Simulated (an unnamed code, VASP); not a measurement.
Two plane-wave programs on CsCl

```
Cs Cl
1.0
     0.00000    3.76621    4.12790
     3.76621    0.00000    4.12790
     3.76621    3.76621    0.00000
Cs Cl
1 1
Cartesian
  0.0000 0.0000 0.0000
  1.8831 1.8831 2.0640
```

Change from the starting cell: epitaxial_xy strain -3.6%.

Alike in both runs: task single point; functional PBE; k mesh 6 × 6 × 6; occupations fermi-dirac, width 0.02 eV; no spin polarisation.

|  | VASP | unnamed code |
| --- | --- | --- |
| version | VASP 6.6.1 | unnamed code |
| potentials or method | VASP PAW PBE potentials, release 64 (Cs_sv, Cl) | plane waves, PAW |
| plane-wave cutoff (eV) | 500 | 420 |
| valence electrons in the cell | 16 | 16 |

|  | VASP | unnamed code | unnamed code less VASP |
| --- | --- | --- | --- |
| gap on the k mesh at the Fermi level (eV) | 4.33 | 4.34 | +0.002 |
| pressure (GPa) | 0.1 | 0.1 | 0.00 |
| traceless stress, the component that is largest in VASP (GPa) | -0.07 | -0.07 | -0.003 |

With one functional, cell and mesh, what is left measures potentials, basis and numerics. The unnamed code's warnings: xc potential rough in thin density.

Neither program's run includes spin-orbit coupling.

Cost of the runs:

- unnamed code: 3.4 s of wall time on 4 threads (processor not recorded), started by `dft run input.yaml --threads 4 --pin off --max-ram 3686MiB --backend cpu --events-out ev --progress --plain --runs-dir out`.

Each run was timed once on a shared host, so it is rough. A time includes anything else that the run computed. The unnamed code was a development build.
